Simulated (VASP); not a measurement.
# WSe2 in VASP: single point with HSE06

Aim: the single point of WSe2 with HSE06.

Program: VASP 6.6.1. These are calculated values, not measurements. Logs are shortened: lines on timing, memory, paths and dates and some standing lists are left out, and cuts for length are marked.

## (1) The cell of the first run

The cell holds a slab with vacuum, 3 atoms: a = 3.281 Å, b = 3.281 Å, c = 31.238 Å, α = 90.00°, β = 90.00°, γ = 120.00°.

## (2) Single point, HSE06 (strain -1.0%)

File POSCAR:

```
WSe2
1.0
    3.2812780424      0.0000000000      0.0000000000
   -1.6406390212      2.8416701416      0.0000000000
    0.0000000000      0.0000000000     31.2377754424
W Se
1 2
Direct
    0.3333333333      0.6666666667      0.2881127056
    0.6666666667      0.3333333333      0.3416588454
    0.6666666667      0.3333333333      0.2345665658
```

File INCAR.step1:

```
SYSTEM = WSe2
  PREC = Accurate
  ENCUT = 520
  EDIFF = 1E-5
  ISMEAR = 0
  SIGMA = 0.01
  LREAL = .FALSE.
  LASPH = .TRUE.
  NELM = 80
  ALGO = Normal
  ISIF = 2
  LWAVE = .TRUE.
  LDIPOL = .TRUE.
  IDIPOL = 3
  DIPOL = 0.5 0.5 0.288
  GGA = PE
  NBANDS = 20
```

File INCAR.step2:

```
SYSTEM = WSe2
  PREC = Accurate
  ENCUT = 520
  EDIFF = 1E-6
  ISMEAR = 0
  SIGMA = 0.01
  LREAL = .FALSE.
  LASPH = .TRUE.
  NELM = 80
  ALGO = Normal
  ISIF = 2
  LWAVE = .FALSE.
  LCHARG = .TRUE.
  LDIPOL = .TRUE.
  IDIPOL = 3
  DIPOL = 0.5 0.5 0.288
  GGA = PE
  LHFCALC = .TRUE.
  HFSCREEN = 0.2079
  PRECFOCK = Normal
  LELF = .TRUE.
  LVHAR = .TRUE.
  LVACPOTAV = .TRUE.
  ISTART = 1
  NBANDS = 20
```

File KPOINTS:

```
regular mesh
0
G
  6 6 1
  0 0 0
```

Potentials or basis: VASP PAW PBE potentials, release 64 (W_sv, Se).

Started as:

```sh
> cat potpaw_PBE.64/W_sv/POTCAR potpaw_PBE.64/Se/POTCAR > POTCAR
> cp INCAR.step1 INCAR
> mpirun -np 1 vasp_std > vasp.out
> cp INCAR.step2 INCAR
> mpirun -np 1 vasp_std > vasp.out
```

OUTCAR:

```text
SYSTEM = WSe2
   PREC = Accurate
   ENCUT = 520
   EDIFF = 1E-6
   ISMEAR = 0
   LREAL = .FALSE.
   LASPH = .TRUE.
   NELM = 80
   ISIF = 2
   GGA = PE
   LHFCALC = .TRUE.
   HFSCREEN = 0.2079
   PRECFOCK = Normal
   ISTART = 1

 ion  position               nearest neighbor table
   1  0.333  0.667  0.288-   2 2.53   3 2.53   2 2.53   3 2.53   2 2.53   3 2.53
   2  0.667  0.333  0.342-   1 2.53   1 2.53   1 2.53
   3  0.667  0.333  0.235-   1 2.53   1 2.53   1 2.53

  LATTYP: Found a hexagonal cell.
 ALAT       =     3.2812780424
 C/A-ratio  =     9.5200025840

  Lattice vectors:

 A1 = (   3.2812780424,   0.0000000000,   0.0000000000)
 A2 = (  -1.6406390212,   2.8416701416,   0.0000000000)
 A3 = (   0.0000000000,   0.0000000000,  31.2377754424)

Analysis of symmetry for initial positions (statically):
=====================================================================
 Subroutine PRICEL returns:
 Original cell was already a primitive cell.

 Routine SETGRP: Setting up the symmetry group for a
 hexagonal supercell.

 Subroutine GETGRP returns: Found 12 space group operations
 (whereof  6 operations were pure point group operations)
 out of a pool of 24 trial point group operations.

The static configuration has the point symmetry C_3v.
 The point group associated with its full space group is D_3h.

Analysis of symmetry for dynamics (positions and initial velocities):
=====================================================================
 Subroutine PRICEL returns:
 Original cell was already a primitive cell.

 Routine SETGRP: Setting up the symmetry group for a
 hexagonal supercell.

 Subroutine GETGRP returns: Found 12 space group operations
 (whereof  6 operations were pure point group operations)
 out of a pool of 24 trial point group operations.

The dynamic configuration has the point symmetry C_3v.
 The point group associated with its full space group is D_3h.

 Subroutine INISYM returns: Found 12 space group operations
 (whereof  6 operations are pure point group operations),
 and found     1 'primitive' translations

----------------------------------------------------------------------------------------

                                     Primitive cell

  volume of cell :     291.2707

  direct lattice vectors                    reciprocal lattice vectors
     3.281278042  0.000000000  0.000000000     0.304759300  0.175952864  0.000000000
    -1.640639021  2.841670142  0.000000000     0.000000000  0.351905728  0.000000000
     0.000000000  0.000000000 31.237775442     0.000000000  0.000000000  0.032012523

  length of vectors
     3.281278042  3.281278042 31.237775442     0.351905728  0.351905728  0.032012523

  position of ions in fractional coordinates (direct lattice)
     0.333333333  0.666666667  0.288112706
     0.666666667  0.333333333  0.341658845
     0.666666667  0.333333333  0.234566566

  ion indices of the primitive-cell ions
   primitive index   ion index
                 1           1
                 2           2
                 3           3

----------------------------------------------------------------------------------------

 KPOINTS: regular mesh

Automatic generation of k-mesh.
 Grid dimensions read from file:
 generate k-points for:    6    6    1

 Generating k-lattice:

  Cartesian coordinates                     Fractional coordinates (reciprocal lattice)
     0.050793217  0.029325477  0.000000000     0.166666667  0.000000000  0.000000000
     0.000000000  0.058650955  0.000000000     0.000000000  0.166666667  0.000000000
     0.000000000  0.000000000  0.032012523     0.000000000  0.000000000  1.000000000

  Length of vectors
     0.058650955  0.058650955  0.032012523

  Shift w.r.t. Gamma in fractional coordinates (k-lattice)
     0.000000000  0.000000000  0.000000000

 Subroutine IBZKPT returns following result:
 ===========================================

 Found      7 irreducible k-points:

 Following reciprocal coordinates:
            Coordinates               Weight
  0.000000  0.000000  0.000000      1.000000
  0.166667  0.000000  0.000000      6.000000
  0.333333  0.000000  0.000000      6.000000
  0.500000 -0.000000  0.000000      3.000000
  0.166667  0.166667  0.000000      6.000000
  0.333333  0.166667  0.000000     12.000000
  0.333333  0.333333  0.000000      2.000000
   k-points           NKPTS =      7   k-points in BZ     NKDIM =     36   number of bands    NBANDS=     20
   number of dos      NEDOS =    301   number of ions     NIONS =      3
   total plane-waves  NPLWV = 138240
   dimension x,y,z NGX =    24 NGY =   24 NGZ =  240
   dimension x,y,z NGXF=    48 NGYF=   48 NGZF=  480
   ions per type =               1   2
   NGX,Y,Z   is equivalent  to a cutoff of  12.16, 12.16, 12.77 a.u.
   NGXF,Y,Z  is equivalent  to a cutoff of  24.32, 24.32, 25.55 a.u.
 SYSTEM =  WSe2
   PREC   = accura    normal or accurate (medium, high low for compatibility)
   ISTART =      1    job   : 0-new  1-cont  2-samecut
   ICHARG =      0    charge: 1-file 2-atom 10-const
   ISPIN  =      1    spin polarized calculation?
   LNONCOLLINEAR =      F non collinear calculations
   LSORBIT =      F    spin-orbit coupling
   LASPH  =      T    aspherical Exc in radial PAW
   ENCUT  =  520.0 eV  38.22 Ry    6.18 a.u.   6.10  6.10 58.08*2*pi/ulx,y,z
   NELM   =     80;   NELMIN=  2; NELMDL=  0     # of ELM steps
   EDIFF  = 0.1E-05   stopping-criterion for ELM
   LREAL  =      F    real-space projection
   EDIFFG = 0.1E-04   stopping-criterion for IOM
   NSW    =      0    number of steps for IOM
   IBRION =     -1    ionic relax: 0-MD 1-quasi-New 2-CG
   NFREE  =      0    steps in history (QN), initial steepest desc. (CG)
   ISIF   =      2    stress and relaxation
   ISYM   =      3    0-nonsym 1-usesym 2-fastsym
   POTIM  = 0.5000    time-step for ionic-motion
   TEBEG  =    0.0;   TEEND  =   0.0 temperature during run
   PSTRESS=    0.0 pullay stress
   NELECT =      26.0000    total number of electrons
   NUPDOWN=      -1.0000    fix difference up-down
   EMIN   =  10.00;   EMAX   =-10.00  energy-range for DOS
   EFERMI =   0.00;   METHOD = LEGACY
   ISMEAR =     0;   SIGMA  =   0.01  broadening in eV -4-tet -1-fermi 0-gaus
   EFERMI_NEDOS =   21; number of points for ismear=-14 and -15
   IALGO  =     38    algorithm
   IMIX   =      1    mixing-type and parameters
     AMIX     =   0.40;   BMIX     =  1.00
     AMIX_MAG =   1.60;   BMIX_MAG =  1.00
  volume/ion in A,a.u.               =      97.09       655.20
  Fermi-wavevector in a.u.,A,eV,Ry     =   0.731645  1.382608  7.283257  0.535304
  Thomas-Fermi vector in A             =   1.823913
   LORBIT       =      0    0 simple, 1 ext, 2 COOP (PROOUT), +10 PAW based schemes
   GGA     = PE    functional components
   LHFCALC =     T    Hartree Fock is set to
   PRECFOCK=normal    Normal, Fast or Accurate (Low or Medium for compatibility)
   ENCUT4O =  -1.0   cutoff for four orbital integrals eV
   NKREDX  =     1    reduce k-point grid by
   NKREDY  =     1    reduce k-point grid by
   NKREDZ  =     1    reduce k-point grid by
   AEXX    =    0.2500 exact exchange contribution
   HFSCREEN=    0.2079 screening length (either q_TF or 0.3 A-1)
   HFSCREENC=   0.2079 screening length for correlation (either q_TF or 0.3 A-1)
   ENCUTFOCK=  -1.0 apply spherical cutoff to Coloumb kernel
   IVDW    =     0    specifies the selected vdW correction
   LEPSILON=     F    determine dielectric tensor
   LRPA    =     F    only Hartree local field effects (RPA)
 non-spin polarized calculation
 Gauss-broadening in eV      SIGMA  =   0.01
  energy-cutoff  :      520.00
  volume of cell :      291.27
 maximum number of plane-waves:      7914
  NGX = 20; NGY = 20; NGZ =180

 number of electron      25.9999997 magnetization

 dipolmoment           0.000000      0.000000     -0.000008 electrons x Angstroem

 Free energy of the ion-electron system (eV)
  ---------------------------------------------------
  ext. energy  EPLUGINS =         0.00000000
  ---------------------------------------------------
  free energy    TOTEN  =       -25.78407691 eV

  energy without entropy =      -25.78407691  energy(sigma->0) =      -25.78407691

 E-fermi :  -3.0645     XC(G=0):  -2.1212

 val. band max:       -3.1591388680   @ k =   0.3333   0.3333   0.0000
 cond. band min:      -1.0295631939   @ k =   0.3333   0.3333   0.0000
 fundamental gap:      2.1295756740
 Fermi energy:        -3.0644647381

 k-point     1 :       0.0000    0.0000    0.0000
  band No.  band energies     occupation
      1     -81.2227      2.00000
      2     -44.0171      2.00000
      3     -43.8446      2.00000
      4     -43.8446      2.00000
      5     -19.5601      2.00000
      6     -18.1255      2.00000
[... 12 lines left out ...]
     19       2.0891      0.00000
     20       2.3982      0.00000

 k-point     2 :       0.1667    0.0000    0.0000
  band No.  band energies     occupation
      1     -81.2190      2.00000
      2     -44.0028      2.00000
      3     -43.9229      2.00000
      4     -43.8630      2.00000
      5     -19.1034      2.00000
      6     -17.9007      2.00000
[... 12 lines left out ...]
     19       2.6332      0.00000
     20       2.9412      0.00000

 k-point     3 :       0.3333    0.0000    0.0000
  band No.  band energies     occupation
      1     -81.2117      2.00000
      2     -44.0766      2.00000
      3     -43.9737      2.00000
      4     -43.8998      2.00000
      5     -18.0055      2.00000
      6     -17.3727      2.00000
[... 12 lines left out ...]
     19       4.0206      0.00000
     20       4.1999      0.00000

 k-point     4 :       0.5000   -0.0000    0.0000
  band No.  band energies     occupation
      1     -81.2080      2.00000
      2     -44.1521      2.00000
      3     -43.9590      2.00000
      4     -43.9181      2.00000
      5     -17.2896      2.00000
      6     -17.0514      2.00000
[... 12 lines left out ...]
     19       4.6938      0.00000
     20       4.8163      0.00000

 k-point     5 :       0.1667    0.1667    0.0000
  band No.  band energies     occupation
      1     -81.2135      2.00000
      2     -44.0240      2.00000
      3     -43.9811      2.00000
      4     -43.9052      2.00000
      5     -18.3157      2.00000
      6     -17.5156      2.00000
[... 12 lines left out ...]
     19       3.6570      0.00000
     20       3.9702      0.00000

 k-point     6 :       0.3333    0.1667    0.0000
  band No.  band energies     occupation
      1     -81.2080      2.00000
      2     -44.1130      2.00000
      3     -43.9592      2.00000
      4     -43.9577      2.00000
      5     -17.3237      2.00000
      6     -17.0448      2.00000
[... 12 lines left out ...]
     19       5.1024      0.00000
     20       5.2764      0.00000

 k-point     7 :       0.3333    0.3333    0.0000
  band No.  band energies     occupation
      1     -81.2062      2.00000
      2     -44.0656      2.00000
      3     -44.0522      2.00000
      4     -43.9520      2.00000
      5     -16.9510      2.00000
      6     -16.8526      2.00000
[... 12 lines left out ...]
     19       4.0966      0.00000
     20       6.2760      0.00000

------------------------ aborting loop because EDIFF is reached ----------------------------------------

 vacuum level on the upper side and lower side of the slab       (xc-potential included)        -0.045        -0.042

  FORCE on cell =-STRESS in cart. coord.  units (eV):
  Direction    XX          YY          ZZ          XY          YZ          ZX
  --------------------------------------------------------------------------------------
  -------------------------------------------------------------------------------------
  Total       -0.1584987     -0.1584987     -0.7309452      0.0000000      0.0000000      0.0000000
  in kB       -0.8718455     -0.8718455     -4.0206718      0.0000000      0.0000000      0.0000000
  external PRESSURE =      -1.9214543 kB  Pullay stress =       0.0000000 kB

 VOLUME and BASIS-vectors are now :
 -----------------------------------------------------------------------------
  energy-cutoff  :      520.00
  volume of cell :      291.27
      direct lattice vectors                 reciprocal lattice vectors
     3.281278042  0.000000000  0.000000000     0.304759300  0.175952864  0.000000000
    -1.640639021  2.841670142  0.000000000     0.000000000  0.351905728  0.000000000
     0.000000000  0.000000000 31.237775442     0.000000000  0.000000000  0.032012523

 POSITION                                       TOTAL-FORCE (eV/Angst)
 -----------------------------------------------------------------------------------
     -0.00000      1.89445      9.00000         0.000000      0.000000     -0.000000
      1.64064      0.94722     10.67266        -0.000000     -0.000000     -0.214574
      1.64064      0.94722      7.32734         0.000000     -0.000000      0.214574
 -----------------------------------------------------------------------------------
    total drift:                               -0.000040      0.000020     -0.000009

  FREE ENERGIE OF THE ION-ELECTRON SYSTEM (eV)
  ---------------------------------------------------
  free  energy   TOTEN  =       -25.7840769107 eV

  energy  without entropy=      -25.7840769107  energy(sigma->0) =      -25.78407691

 vacuum level on the upper side and lower side of the slab         2.305         2.305
```

Wall time 23 min (1 thread of Intel Xeon Platinum 8259CL at 2.50GHz (Skylake/Cascade Lake), shared host); peak memory 0.56 GiB.

Results:

```yaml
Free_energy: -25.7841 eV
Largest_force: 0.215 eV/Å
Band_gap_on_the_k_mesh: 2.13 eV
Ionisation_potential_of_the_upper_face: 5.46 eV
```

Forces on the atoms (eV/Å):
```
W    0.000  0.000  0.000
Se   0.000  0.000 -0.215
Se   0.000  0.000  0.215
```

Caveat: the cell differs from its parent crystal (strain -1.0%); the PAW data sets were made with another functional, which shifts forces and pressure a little; spin-orbit coupling is left out, which moves the levels of the heavy elements.
